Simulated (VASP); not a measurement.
# Sn31O64 (a cell with a defect) in VASP: a series of runs

Runs on Sn31O64 (a cell with a defect). Level: PBE. Tasks: single point.

All numbers are computed with VASP 6.6.1; they aren't measurements. Logs are shortened: lines on timing, memory, paths and dates and some standing lists are left out, and cuts for length are marked.

### Step 1. The cell of the first run

The cell holds a defect, 95 atoms: a = 11.626 Å, b = 11.626 Å, c = 13.654 Å, α = 54.04°, β = 54.04°, γ = 71.92°.

### Step 2. Single point, PBE

Contents of INCAR:

```
PREC = Accurate
ENCUT = 520
EDIFF = 1E-6
ISMEAR = -1
SIGMA = 0.01
LREAL = Auto
LASPH = True
NELM = 120
ALGO = Normal
ISIF = 2
LWAVE = False
LCHARG = False
GGA = PE
NBANDS = 462
NELECT = 822.0
GGA_COMPAT = False
```

Contents of KPOINTS:

```
regular mesh
0
Gamma
  1 1 1
```

Contents of POSCAR:

```
Sn31O64
1.0
    0.0000000000      9.6549200600      6.4759066800
    9.6549200600      0.0000000000      6.4759066800
    9.6549200600      9.6549200600      0.0000000000
Sn O
31 64
Direct
    0.1279009745      0.1279171024      0.1187528546
    0.3720748441      0.3721291146      0.3811982254
    0.0091785216      0.0092648246     -0.0092307256
    0.2499828233      0.2500434698      0.2499751159
    0.1278999737      0.1279365287      0.6254535163
    0.3720789750      0.3721156914      0.8745445605
    0.0003911749      0.0004522985      0.4995746082
    0.4907482832      0.4908257485      0.5091888784
    0.1241308597      0.6263293346      0.1247409664
    0.3757934197      0.8737612006      0.3751776880
    0.0003799567      0.4996097758     -0.0016129286
    0.2499780019      0.7500192961      0.2499654592
    0.1293244929      0.6218311855      0.6243775883
    0.3705164505      0.8782574909      0.8755597655
    0.0003536088      0.4996227356      0.5015391376
    0.2499681699      0.7500174379      0.7499619899
    0.6262485572      0.1242146405      0.1247222105
    0.8736733664      0.3758628473      0.3751713213
    0.4996128450      0.0003802460     -0.0016211009
    0.7499780936      0.2500190498      0.2499629748
    0.6217524695      0.1294183318      0.6243839469
    0.8781742813      0.3706122849      0.8755500683
    0.4996118454      0.0003816763      0.5015432402
    0.7499701655      0.2500084706      0.7499584416
    0.6240576807      0.6240770043      0.1257708608
    0.8759303065      0.8759596182      0.3741905972
    0.4995584822      0.4996386560      0.0003928866
    0.7499531008      0.7500352973      0.2499932390
    0.6240311312      0.6240701865      0.6260813221
    0.8759455535      0.8759669531      0.8738513299
    0.7499613267      0.7500633228      0.7499815599
    0.0275195557      0.2219000995      0.3752356969
    0.2781068807      0.4725125088      0.1246906085
    0.2218502043      0.0275296673      0.3753053927
    0.4724948241      0.2781728798      0.1246873771
   -0.0009324839     -0.0009121140      0.1562249900
    0.2498868197      0.2500810156      0.3991588058
    0.0017863044      0.0017627769      0.3445370599
    0.2499729003      0.2500617616      0.1008210747
    0.0128613487      0.2191342470      0.8839124036
    0.2808917008      0.4872318060      0.6158766976
    0.2190326268      0.0129195579      0.8839849849
    0.4871435283      0.2809615530      0.6159803763
    0.0017925724      0.0017889738      0.6518808907
    0.2499213892      0.2500569408      0.9088459912
   -0.0009499207     -0.0009326884      0.8456157280
    0.2500069984      0.2500571949      0.5911265392
    0.0274796744      0.7217631570      0.3744331817
    0.2795718852      0.9697730948      0.1246223390
    0.2203929999      0.5302859724      0.3752943117
    0.4724713430      0.7782496101      0.1255767821
    0.0003769515      0.4996366681      0.1528450740
    0.2459647015      0.7585739434      0.3997242331
    0.0003848448      0.4996160161      0.3470631248
    0.2539650947      0.7414825336      0.1002271128
    0.0274907865      0.7217444171      0.8761989849
    0.2795702535      0.9697736372      0.6259332138
    0.2204087415      0.5302662994      0.8739868378
    0.4724570379      0.7782497725      0.6236529322
   -0.0064116206      0.5064115009      0.6531307915
    0.2539363583      0.7414959951      0.9042676669
   -0.0063853358      0.5063692173      0.8467649058
    0.2460099527      0.7585233435      0.5956598246
    0.5302236745      0.2204192560      0.3752913757
    0.7782375230      0.4725062174      0.1254639415
    0.7217375141      0.0275219718      0.3743842673
    0.9697261637      0.2795753395      0.1246832612
    0.4995035647      0.0005205308      0.1528250932
    0.7584731420      0.2460827519      0.3997038484
    0.4995178466      0.0004911117      0.3470659475
    0.7414635491      0.2539944017      0.1002052538
    0.5302199092      0.2204297847      0.8739359131
    0.7782040524      0.4725058365      0.6236583273
    0.7217345031      0.0275271846      0.8762621944
    0.9697154336      0.2795954126      0.6259617882
    0.5063399061     -0.0063131609      0.6531448443
    0.7414274577      0.2540280312      0.9042454553
    0.5063041154     -0.0063434741      0.8467818536
    0.7585435597      0.2460288994      0.5956432445
    0.5289584379      0.7213376086      0.3748416899
    0.7786890425      0.9710521715      0.1251193521
    0.7212128952      0.5290259759      0.3748818635
    0.9709726461      0.7788037785      0.1251179096
    0.4982039824      0.4982522274      0.1554523054
    0.7500060451      0.7499990737      0.4042643183
    0.5009316373      0.5009269519      0.3437516935
    0.7500257546      0.7500060769      0.0956960949
    0.5279717338      0.7215622229      0.8752127437
    0.7784850497      0.9720379872      0.6247107309
    0.7214967000      0.5280519803      0.8752565639
    0.9719515644      0.7785415168      0.6247693929
    0.5008762585      0.5009823897      0.6543602287
    0.7499418493      0.7500651425      0.9034694554
    0.4982660324      0.4981981597      0.8480881119
    0.7499690141      0.7500344083      0.5965009636
```

Potentials or basis: VASP PAW PBE potentials, release 64 (Sn_d, O).

The run is started by

```
$ cat potpaw_PBE.64/Sn_d/POTCAR potpaw_PBE.64/O/POTCAR > POTCAR
$ mpirun -np 1 vasp_gam > vasp.out
```

OUTCAR:

```text
PREC = Accurate
   ENCUT = 520
   EDIFF = 1E-6
   ISMEAR = -1
   LREAL = Auto
   LASPH = True
   NELM = 120
   ISIF = 2
   GGA = PE
   NELECT = 822.0

 ion  position               nearest neighbor table
   1  0.128  0.128  0.119-  45 1.98  36 2.08  49 2.12  67 2.12  38 2.13  39 2.13   6 3.16  26 3.26
                             3 3.70  11 3.76  19 3.76
   2  0.372  0.372  0.381-  47 1.98  86 2.08  50 2.12  64 2.12  84 2.13  37 2.13   5 3.16  25 3.26
                             8 3.70  15 3.76  23 3.76
   3  0.009  0.009  0.991-  42 1.97  40 1.97  36 2.12  46 2.12  83 2.18  81 2.18  28 3.36  14 3.68
                            22 3.68   5 3.70   1 3.70
   4  0.250  0.250  0.250-  39 2.04  37 2.04  32 2.10  33 2.10  35 2.10  34 2.10  27 3.23   7 3.23
[... 117 lines left out ...]
  94  0.498  0.498  0.848-  29 2.09  27 2.10   6 2.13
  95  0.750  0.750  0.597-  26 2.10  31 2.10  29 2.10

  LATTYP: Found a body centered tetragonal cell.
 ALAT       =    13.6541188925
 C/A-ratio  =     0.9485645659

  Lattice vectors:

 A1 = (   0.0000000000,  -9.6549200600,  -6.4759066800)
 A2 = (   0.0000000000,   9.6549200600,  -6.4759066800)
 A3 = (   9.6549200600,   0.0000000000,   6.4759066800)

Analysis of symmetry for initial positions (statically):
=====================================================================
 Subroutine PRICEL returns:
 Original cell was already a primitive cell.

 Routine SETGRP: Setting up the symmetry group for a
 body centered tetragonal supercell.

 Subroutine GETGRP returns: Found  1 space group operations
 (whereof  1 operations were pure point group operations)
 out of a pool of 16 trial point group operations.

The static configuration has the point symmetry C_1 .

Analysis of symmetry for dynamics (positions and initial velocities):
=====================================================================
 Subroutine PRICEL returns:
 Original cell was already a primitive cell.

 Routine SETGRP: Setting up the symmetry group for a
 body centered tetragonal supercell.

 Subroutine GETGRP returns: Found  1 space group operations
 (whereof  1 operations were pure point group operations)
 out of a pool of 16 trial point group operations.

The dynamic configuration has the point symmetry C_1 .

 Subroutine INISYM returns: Found  1 space group operations
 (whereof  1 operations are pure point group operations),
 and found     1 'primitive' translations

----------------------------------------------------------------------------------------

                                     Primitive cell

  volume of cell :    1207.3354

  direct lattice vectors                    reciprocal lattice vectors
     0.000000000  9.654920060  6.475906680    -0.051787068  0.051787068  0.077209266
     9.654920060  0.000000000  6.475906680     0.051787068 -0.051787068  0.077209266
     9.654920060  9.654920060  0.000000000     0.051787068  0.051787068 -0.077209266

  length of vectors
    11.625611756 11.625611756 13.654118892     0.106419319  0.106419319  0.106419319

  position of ions in fractional coordinates (direct lattice)
     0.127900975  0.127917102  0.118752855
[... 214 lines left out ...]
 Subroutine IBZKPT returns following result:
 ===========================================

 Found      1 irreducible k-points:

 Following reciprocal coordinates:
            Coordinates               Weight
   k-points           NKPTS =      1   k-points in BZ     NKDIM =      1   number of bands    NBANDS=    462
   number of dos      NEDOS =    301   number of ions     NIONS =     95
   total plane-waves  NPLWV = 874800
   dimension x,y,z NGX =    90 NGY =   90 NGZ =  108
   dimension x,y,z NGXF=   180 NGYF=  180 NGZF=  216
   ions per type =              31  64
   NGX,Y,Z   is equivalent  to a cutoff of  12.87, 12.87, 13.15 a.u.
   NGXF,Y,Z  is equivalent  to a cutoff of  25.74, 25.74, 26.30 a.u.
 SYSTEM =  unknown system
   PREC   = accura    normal or accurate (medium, high low for compatibility)
   ISTART =      0    job   : 0-new  1-cont  2-samecut
[... 16 lines left out ...]
   TEBEG  =    0.0;   TEEND  =   0.0 temperature during run
   PSTRESS=    0.0 pullay stress
   NELECT =     822.0000    total number of electrons
   NUPDOWN=      -1.0000    fix difference up-down
   EMIN   =  10.00;   EMAX   =-10.00  energy-range for DOS
   EFERMI =   0.00;   METHOD = LEGACY
   ISMEAR =    -1;   SIGMA  =   0.01  broadening in eV -4-tet -1-fermi 0-gaus
   EFERMI_NEDOS =   21; number of points for ismear=-14 and -15
   IALGO  =     38    algorithm
   IMIX   =      4    mixing-type and parameters
     AMIX     =   0.40;   BMIX     =  1.00
     AMIX_MAG =   1.60;   BMIX_MAG =  1.00
  volume/ion in A,a.u.               =      12.71        85.76
  Fermi-wavevector in a.u.,A,eV,Ry     =   1.440200  2.721583 28.220876  2.074176
  Thomas-Fermi vector in A             =   2.558971
   LORBIT       =      0    0 simple, 1 ext, 2 COOP (PROOUT), +10 PAW based schemes
   GGA     = PE    functional components
   LHFCALC =     F    Hartree Fock is set to
   AEXX    =    0.0000 exact exchange contribution
   IVDW    =     0    specifies the selected vdW correction
   LEPSILON=     F    determine dielectric tensor
   LRPA    =     F    only Hartree local field effects (RPA)
 non-spin polarized calculation
  energy-cutoff  :      520.00
  volume of cell :     1207.34
 maximum number of plane-waves:     16247
 NGX is ok and might be reduce to    90
   NGX = 43   NGY = 43   NGZ = 51

 number of electron     821.9999956 magnetization

 Free energy of the ion-electron system (eV)
  ---------------------------------------------------
  ext. energy  EPLUGINS =         0.00000000
  ---------------------------------------------------
  free energy    TOTEN  =      -558.65035786 eV

  energy without entropy =     -558.65035785  energy(sigma->0) =     -558.65035785

 E-fermi :   5.9366     XC(G=0): -10.9092

 val. band max:        5.7510110755   @ k =   0.0000   0.0000   0.0000
 cond. band min:       6.1221446757   @ k =   0.0000   0.0000   0.0000
 fundamental gap:      0.3711336002
 Fermi energy:         5.9365872214

 k-point     1 :       0.0000    0.0000    0.0000
  band No.  band energies     occupation
      1     -15.9602      2.00000
      2     -15.9365      2.00000
      3     -15.8638      2.00000
      4     -15.8477      2.00000
      5     -15.8352      2.00000
      6     -15.8114      2.00000
[... 415 lines left out ...]
    422       9.3609      0.00000
    423       9.4151      0.00000
 [bands above 423 left out]

------------------------ aborting loop because EDIFF is reached ----------------------------------------

  FORCE on cell =-STRESS in cart. coord.  units (eV):
  Direction    XX          YY          ZZ          XY          YZ          ZX
  --------------------------------------------------------------------------------------
  -------------------------------------------------------------------------------------
  Total       58.8181890     58.7874054     52.8143648      2.0389073      0.0812443      0.0731636
  in kB       78.0538427     78.0129917     70.0865530      2.7057030      0.1078142      0.0970908
  external PRESSURE =      75.3844625 kB  Pullay stress =       0.0000000 kB

 VOLUME and BASIS-vectors are now :
 -----------------------------------------------------------------------------
  energy-cutoff  :      520.00
  volume of cell :     1207.34
      direct lattice vectors                 reciprocal lattice vectors
     0.000000000  9.654920060  6.475906680    -0.051787068  0.051787068  0.077209266
     9.654920060  0.000000000  6.475906680     0.051787068 -0.051787068  0.077209266
     9.654920060  9.654920060  0.000000000     0.051787068  0.051787068 -0.077209266

 POSITION                                       TOTAL-FORCE (eV/Angst)
 -----------------------------------------------------------------------------------
      2.38158      2.38142      1.65665         0.008641      0.008437     -0.032137
      7.27332      7.27279      4.81940        -0.005693     -0.005146      0.028958
      9.65525      9.65442      0.11944        -0.003247     -0.005126     -0.003860
      4.82764      4.82705      3.23812        -0.002194      0.004510     -0.001964
      7.27392      7.27357      1.65677        -0.009297     -0.010615     -0.030286
     12.03641     12.03605      4.81934         0.005557      0.006144      0.029830
[... 87 lines left out ...]
     12.99829     12.99894      6.45301         0.009572      0.005782     -0.005178
     13.00069     13.00006      9.71388         0.022420      0.022852     -0.001562
 -----------------------------------------------------------------------------------
    total drift:                                0.013216     -0.006109     -0.003452

  FREE ENERGIE OF THE ION-ELECTRON SYSTEM (eV)
  ---------------------------------------------------
  free  energy   TOTEN  =      -558.6503578577 eV

  energy  without entropy=     -558.6503578508  energy(sigma->0) =     -558.65035785
```

It took 29 min on 1 thread of Intel Xeon Platinum 8259CL at 2.50GHz (Skylake/Cascade Lake), shared host; peak memory 1.6 GiB.

What came out:

- Free energy: -558.6504 eV
- Largest force: 0.106 eV/Å

Forces in eV/Å, atoms in the order of the input:
```
Sn   0.009  0.008 -0.032
Sn  -0.006 -0.005  0.029
Sn  -0.003 -0.005 -0.004
Sn  -0.002  0.005 -0.002
Sn  -0.009 -0.011 -0.030
Sn   0.006  0.006  0.030
Sn   0.001  0.001  0.036
Sn   0.007  0.006  0.000
Sn   0.001  0.004 -0.002
Sn   0.001  0.000 -0.002
Sn  -0.002  0.010 -0.004
Sn   0.005  0.001 -0.001
Sn   0.017 -0.015  0.000
Sn  -0.020  0.023  0.009
Sn  -0.011 -0.001  0.005
Sn  -0.003 -0.005  0.000
Sn   0.004  0.003 -0.001
Sn   0.000  0.005  0.003
Sn   0.015 -0.001 -0.004
Sn  -0.001 -0.003 -0.002
Sn  -0.015  0.018 -0.002
Sn   0.020 -0.019  0.009
Sn   0.000 -0.016  0.004
Sn   0.002 -0.003  0.001
Sn   0.004  0.004  0.004
Sn  -0.002 -0.003 -0.004
Sn  -0.001 -0.001 -0.032
Sn   0.000  0.001  0.003
Sn   0.000  0.001  0.005
Sn   0.000  0.001 -0.006
Sn  -0.004  0.001 -0.004
O    0.023 -0.022 -0.006
O    0.020 -0.022  0.006
O   -0.017  0.016 -0.002
O   -0.017  0.014  0.001
O   -0.014 -0.015  0.002
O   -0.013 -0.010  0.001
O    0.010  0.008  0.004
O    0.011  0.013  0.001
O   -0.009  0.010  0.023
O   -0.010  0.010 -0.026
O    0.008 -0.008  0.026
O    0.008 -0.010 -0.026
O   -0.009 -0.011  0.005
O   -0.076 -0.075 -0.001
O    0.012  0.012  0.003
O    0.073  0.075  0.002
O    0.019 -0.017 -0.005
O    0.021 -0.012 -0.008
O   -0.023  0.013  0.008
O   -0.020  0.016  0.007
O   -0.014 -0.016  0.001
O   -0.009 -0.028 -0.011
O    0.014  0.013 -0.001
O    0.005  0.022  0.013
O    0.023 -0.022 -0.004
O    0.018 -0.016 -0.009
O   -0.016  0.018  0.010
O   -0.017  0.026  0.007
O    0.014 -0.013 -0.002
O   -0.024 -0.007  0.011
O    0.015 -0.010 -0.001
O    0.027  0.007 -0.010
O    0.013 -0.022  0.010
O    0.019 -0.018  0.006
O   -0.015  0.021 -0.005
O   -0.011  0.021 -0.008
O   -0.017 -0.011  0.000
O   -0.027 -0.008 -0.014
O    0.011  0.017  0.000
O    0.024  0.008  0.012
O    0.018 -0.016  0.010
O    0.022 -0.017  0.006
O   -0.024  0.020 -0.005
O   -0.018  0.019 -0.009
O   -0.016  0.012 -0.003
O   -0.007 -0.024  0.009
O   -0.013  0.016  0.000
O    0.005  0.024 -0.012
O   -0.008  0.004 -0.007
O   -0.004  0.005  0.006
O    0.001 -0.005 -0.005
O    0.003 -0.001  0.005
O   -0.011 -0.012 -0.003
O   -0.010 -0.012  0.001
O    0.011  0.012  0.000
O    0.009  0.009 -0.002
O    0.028 -0.030 -0.003
O    0.031 -0.030  0.000
O   -0.028  0.025 -0.002
O   -0.029  0.028  0.000
O   -0.011 -0.010 -0.004
O   -0.023 -0.022  0.000
O    0.010  0.006 -0.005
O    0.022  0.023 -0.002
```

Levels at points of the mesh, in eV from the Fermi level:
```
           k point  band 409  band 410  band 411  band 412  band 413  band 414
(0.00, 0.00, 0.00)     -0.32     -0.31     -0.19      0.19      3.11      3.11
```

Caveat: the k points lie up to 0.67 Å⁻¹ apart; the cell carries a net charge on a neutralising background, which shifts energy and pressure; the cell is charged against a uniform background, so pressure and absolute levels hang on convention; spin-orbit coupling is left out, which moves the levels of the heavy elements.

(Part 1 of 2 ends here.)
